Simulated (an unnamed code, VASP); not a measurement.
**Na in VASP and in the unnamed code**

```
CELL_PARAMETERS angstrom
5.57158 3.21675 2.09732
-5.57158 3.21675 2.09732
0.00000 -6.43351 2.09732
ATOMIC_POSITIONS crystal
Na 0.43687 0.25000 0.06313
Na 0.06313 0.43687 0.25000
Na 0.25000 0.06313 0.43687
Na 0.56313 0.75000 0.93687
Na 0.93687 0.56313 0.75000
Na 0.75000 0.93687 0.56313
```

Alike in both runs: functional PBE; k mesh 9 × 9 × 9; occupations gaussian, width 0.1 eV; no spin polarisation.

The unnamed code relaxed the structure, and its values are those at the end. VASP's run is a single point on that final structure, the one shown.

```csv
,VASP,unnamed code
version,VASP 6.6.1,unnamed code
potentials or method,"VASP PAW PBE potentials, release 64 (Na_pv)","scalar-relativistic, plane waves, PAW"
plane-wave cutoff (eV),520,420
valence electrons in the cell,42,54
```

```tsv
	VASP	unnamed code	unnamed code less VASP
gap on the k mesh at the Fermi level (eV)	none	none	-
pressure (GPa)	0.0	0.0	0.00
```

A gap of «none» marks a metal or a gap that the smearing closes. VASP's potentials hold 42 valence electrons a cell and the unnamed code's 54, so a difference there can come from the potentials and not from the codes.
